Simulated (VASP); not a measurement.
# MgO (Pm-3m) in VASP: relaxation of cell and atoms with r2SCAN

Aim: the relaxation of cell and atoms of MgO with r2SCAN.

Program: VASP 6.6.1. These are calculated values, not measurements. Logs are shortened: lines on timing, memory, paths and dates and some standing lists are left out, and cuts for length are marked.

## (1) The cell of the first run

Symmetry: Pm-3m, No. 221, cubic system. Conventional cell: a = 2.655 Å, b = 2.655 Å, c = 2.655 Å, α = 90.00°, β = 90.00°, γ = 90.00°. Mg (site symmetry m-3m) has 8 O at 2.30 Å and 6 Mg at 2.65 Å within 3.0 Å. O (site symmetry m-3m) has 8 Mg at 2.30 Å and 6 O at 2.65 Å within 3.0 Å.

## (2) Relaxation of cell and atoms, r2SCAN

File POSCAR:

```
MgO
1.0
    2.6546370080      0.0000000000      0.0000000000
    0.0000000000      2.6546370080      0.0000000000
    0.0000000000      0.0000000000      2.6546370080
Mg O
1 1
Direct
    0.0000000000      0.0000000000      0.0000000000
    0.5000000000      0.5000000000      0.5000000000
```

File INCAR.step1:

```
ALGO = Normal ; EDIFF = 1E-5
EDIFFG = -0.005 ; ENCUT = 920
GGA = PE ; GGA_COMPAT = F
IBRION = 2 ; ISIF = 3
ISMEAR = 0 ; LASPH = T
LCHARG = F ; LREAL = F
LWAVE = T ; NELM = 120
NELMIN = 4 ; NSW = 100
PREC = Accurate ; SIGMA = 0.1
```

File INCAR.step2:

```
ALGO = Normal ; EDIFF = 1E-7
EDIFFG = -0.04 ; ENCUT = 920
GGA_COMPAT = F ; IBRION = 2
ISIF = 3 ; ISMEAR = 0
ISTART = 1 ; LASPH = T
LCHARG = F ; LMIXTAU = T
LREAL = F ; LWAVE = F
METAGGA = R2SCAN ; NELM = 120
NELMIN = 4 ; NSW = 90
PREC = Accurate ; SIGMA = 0.1
```

File KPOINTS:

```
k-points
0
Gamma
  6 6 6
```

Potentials or basis: VASP PAW PBE potentials, release 64 (Mg_sv, O).

The run is started by

```sh
$ cat potpaw_PBE.64/Mg_sv/POTCAR potpaw_PBE.64/O/POTCAR > POTCAR
$ cp INCAR.step1 INCAR
$ mpirun -np 1 vasp_std > vasp.out
$ cp INCAR.step2 INCAR
$ mpirun -np 1 vasp_std > vasp.out
```

OUTCAR:

```text
EDIFF = 1E-7
   EDIFFG = -0.04
   ENCUT = 920
   IBRION = 2
   ISIF = 3
   ISMEAR = 0
   ISTART = 1
   LASPH = T
   LREAL = F
   METAGGA = R2SCAN
   NELM = 120
   NELMIN = 4
   NSW = 90
   PREC = Accurate

 ion  position               nearest neighbor table
   1  0.000  0.000  0.000-
   2  0.500  0.500  0.500-

  LATTYP: Found a simple cubic cell.
 ALAT       =     2.6546370080

  Lattice vectors:

 A1 = (   2.6546370080,   0.0000000000,   0.0000000000)
 A2 = (   0.0000000000,   2.6546370080,   0.0000000000)
 A3 = (   0.0000000000,   0.0000000000,   2.6546370080)

Analysis of symmetry for initial positions (statically):
=====================================================================
 Subroutine PRICEL returns:
 Original cell was already a primitive cell.

 Routine SETGRP: Setting up the symmetry group for a
 simple cubic supercell.

 Subroutine GETGRP returns: Found 48 space group operations
 (whereof 48 operations were pure point group operations)
 out of a pool of 48 trial point group operations.

The static configuration has the point symmetry O_h .

Analysis of symmetry for dynamics (positions and initial velocities):
=====================================================================
 Subroutine PRICEL returns:
 Original cell was already a primitive cell.

 Routine SETGRP: Setting up the symmetry group for a
 simple cubic supercell.

 Subroutine GETGRP returns: Found 48 space group operations
 (whereof 48 operations were pure point group operations)
 out of a pool of 48 trial point group operations.

The dynamic configuration has the point symmetry O_h .

 Subroutine INISYM returns: Found 48 space group operations
 (whereof 48 operations are pure point group operations),
 and found     1 'primitive' translations

----------------------------------------------------------------------------------------

                                     Primitive cell

  volume of cell :      18.7075

  direct lattice vectors                    reciprocal lattice vectors
     2.654637008  0.000000000  0.000000000     0.376699337  0.000000000  0.000000000
     0.000000000  2.654637008  0.000000000     0.000000000  0.376699337  0.000000000
     0.000000000  0.000000000  2.654637008     0.000000000  0.000000000  0.376699337

  length of vectors
     2.654637008  2.654637008  2.654637008     0.376699337  0.376699337  0.376699337

  position of ions in fractional coordinates (direct lattice)
     0.000000000  0.000000000  0.000000000
[... 67 lines left out ...]
   ISPIN  =      1    spin polarized calculation?
   LNONCOLLINEAR =      F non collinear calculations
   LSORBIT =      F    spin-orbit coupling
   LASPH  =      T    aspherical Exc in radial PAW
   ENCUT  =  920.0 eV  67.62 Ry    8.22 a.u.   6.57  6.57  6.57*2*pi/ulx,y,z
   NELM   =    120;   NELMIN=  4; NELMDL=  0     # of ELM steps
   EDIFF  = 0.1E-06   stopping-criterion for ELM
   LREAL  =      F    real-space projection
   EDIFFG = -.4E-01   stopping-criterion for IOM
   NSW    =     90    number of steps for IOM
   IBRION =      2    ionic relax: 0-MD 1-quasi-New 2-CG
   NFREE  =      1    steps in history (QN), initial steepest desc. (CG)
   ISIF   =      3    stress and relaxation
   ISYM   =      2    0-nonsym 1-usesym 2-fastsym
   POTIM  = 0.5000    time-step for ionic-motion
   TEBEG  =    0.0;   TEEND  =   0.0 temperature during run
   PSTRESS=    0.0 pullay stress
   NELECT =      16.0000    total number of electrons
   NUPDOWN=      -1.0000    fix difference up-down
   EMIN   =  10.00;   EMAX   =-10.00  energy-range for DOS
   EFERMI =   0.00;   METHOD = LEGACY
   ISMEAR =     0;   SIGMA  =   0.10  broadening in eV -4-tet -1-fermi 0-gaus
   EFERMI_NEDOS =   21; number of points for ismear=-14 and -15
   IALGO  =     38    algorithm
   IMIX   =      4    mixing-type and parameters
     AMIX     =   0.40;   BMIX     =  1.00
     AMIX_MAG =   1.60;   BMIX_MAG =  1.00
  volume/ion in A,a.u.               =       9.35        63.12
  Fermi-wavevector in a.u.,A,eV,Ry     =   1.553971  2.936580 32.855716  2.414827
  Thomas-Fermi vector in A             =   2.658125
   LORBIT       =      0    0 simple, 1 ext, 2 COOP (PROOUT), +10 PAW based schemes
   METAGGA = R2SCAN    functional components
   LHFCALC =     F    Hartree Fock is set to
   AEXX    =    0.0000 exact exchange contribution
   IVDW    =     0    specifies the selected vdW correction
   LEPSILON=     F    determine dielectric tensor
   LRPA    =     F    only Hartree local field effects (RPA)
 conjugate gradient relaxation of ions
 non-spin polarized calculation
 Gauss-broadening in eV      SIGMA  =   0.10
  energy-cutoff  :      920.00
  volume of cell :       18.71
 maximum number of plane-waves:      1213
 NGX is ok and might be reduce to    28

--------------------------------------- Ionic step        1  -------------------------------------------

 number of electron      16.0000004 magnetization

 Free energy of the ion-electron system (eV)
  ---------------------------------------------------
  ext. energy  EPLUGINS =         0.00000000
  ---------------------------------------------------
  free energy    TOTEN  =       -14.53017939 eV

  energy without entropy =      -14.53017939  energy(sigma->0) =      -14.53017939

------------------------ aborting loop because EDIFF is reached ----------------------------------------

  FORCE on cell =-STRESS in cart. coord.  units (eV):
  Direction    XX          YY          ZZ          XY          YZ          ZX
  --------------------------------------------------------------------------------------
  -------------------------------------------------------------------------------------
  Total       -0.5706872     -0.5706872     -0.5706872     -0.0000000     -0.0000000      0.0000000
  in kB      -48.8757322    -48.8757322    -48.8757322     -0.0000000     -0.0000000      0.0000000
  external PRESSURE =     -48.8757322 kB  Pullay stress =       0.0000000 kB
[... 59 lines left out ...]
--------------------------------------- Ionic step        3  -------------------------------------------

 number of electron      15.9999997 magnetization

 Free energy of the ion-electron system (eV)
  ---------------------------------------------------
  ext. energy  EPLUGINS =         0.00000000
  ---------------------------------------------------
  free energy    TOTEN  =       -14.53907561 eV

  energy without entropy =      -14.53907561  energy(sigma->0) =      -14.53907561

 E-fermi :   5.1995     XC(G=0): -12.3240

 val. band max:        4.5034699350   @ k =   0.5000   0.5000   0.0000
 cond. band min:       7.9770425607   @ k =   0.0000   0.0000   0.0000
 fundamental gap:      3.4735726257
 Fermi energy:         5.1994939037

 k-point     1 :       0.0000    0.0000    0.0000
  band No.  band energies     occupation
      1     -73.1191      2.00000
      2     -38.1726      2.00000
      3     -38.1726      2.00000
      4     -38.1726      2.00000
      5     -15.0370      2.00000
      6       3.4541      2.00000
      7       3.4541      2.00000
      8       3.4541      2.00000
      9       7.9770      0.00000
     10      15.9809      0.00000
     11      15.9809      0.00000
     12      26.4648      0.00000
[... 312 lines left out ...]
  FREE ENERGIE OF THE ION-ELECTRON SYSTEM (eV)
  ---------------------------------------------------
  free  energy   TOTEN  =       -14.5390756089 eV

  energy  without entropy=      -14.5390756089  energy(sigma->0) =      -14.53907561

 reached required accuracy - stopping structural energy minimisation
```

OSZICAR.step1:

```text
N       E                     dE             d eps       ncg     rms          rms(c)
DAV:   1     0.162525137786E+03    0.16253E+03   -0.15168E+04   480   0.240E+03
DAV:   2    -0.484978731485E+01   -0.16737E+03   -0.15822E+03   528   0.501E+02
DAV:   3    -0.119667990471E+02   -0.71170E+01   -0.70559E+01   644   0.990E+01
DAV:   4    -0.120897082517E+02   -0.12291E+00   -0.12280E+00   548   0.127E+01
[... 41 lines left out ...]
       N       E                     dE             d eps       ncg     rms          rms(c)
DAV:   1    -0.103859126015E+02   -0.33214E-04   -0.71853E-04   588   0.460E-01    0.528E-02
DAV:   2    -0.103858848711E+02    0.27730E-04   -0.53025E-05   520   0.118E-01    0.236E-02
DAV:   3    -0.103858797032E+02    0.51678E-05   -0.10843E-05   424   0.472E-02    0.478E-03
DAV:   4    -0.103858794604E+02    0.24280E-06   -0.21921E-06   276   0.136E-02
   7 F= -.10385879E+02 E0= -.10385879E+02  d E =-.827292E-05
```

Wall time 1.9 min (1 thread of Intel Xeon 6975P-C (Granite Rapids), shared host); peak memory 0.17 GiB.

Results:

* Free energy: -14.5391 eV
* Relaxed volume: 9.07 Å³/atom
* Relaxed cell: a = 2.627 Å, b = 2.627 Å, c = 2.627 Å, α = 90.00°, β = 90.00°, γ = 90.00°
* Space group after relaxing (to 0.1 Å): Pm-3m (No. 221)
* Energy gained by relaxing: 4.4 meV/atom
* Ionic steps: 3
* Pressure after relaxing: 0.0 GPa
* Band gap on the k mesh: 3.47 eV (least direct gap 4.52 eV)

Step by step:
| step | energy change (eV) | largest force (eV/Å) | pressure (GPa) | volume (Å³) |
| --- | --- | --- | --- | --- |
| 1 | 0.0000 | 0.0000 | -4.89 | 18.71 |
| 2 | -0.0079 | 0.0000 | 1.65 | 17.95 |
| 3 | -0.0089 | 0.0000 | -0.03 | 18.13 |

Final structure:
```yaml
crystal:
  lattice:
    - [2.62713, 0.00000, 0.00000]
    - [0.00000, 2.62713, 0.00000]
    - [0.00000, 0.00000, 2.62713]
  atoms:
    - { symbol: Mg, position: [0.00000, 0.00000, 0.00000] }
    - { symbol: O, position: [0.50000, 0.50000, 0.50000] }
```

Levels at points of the mesh, in eV from the valence-band top:
```csv
k point,band 5,band 6,band 7,band 8,band 9,band 10,band 11,band 12
"(0.00, 0.00, 0.00)",-19.54,-1.05,-1.05,-1.05,3.47,11.48,11.48,21.96
"(0.50, 0.00, 0.00)",-18.31,-6.56,-0.58,-0.58,8.03,10.66,15.83,18.51
"(0.50, 0.50, 0.00)",-17.47,-4.81,-4.81,0.00,5.94,13.49,13.49,14.44
"(0.50, 0.50, 0.50)",-16.60,-3.77,-3.77,-3.77,8.46,8.46,8.46,18.09
```

Caveat: the PAW data sets were made with another functional, which shifts forces and pressure a little. A k mesh can miss the band edges.
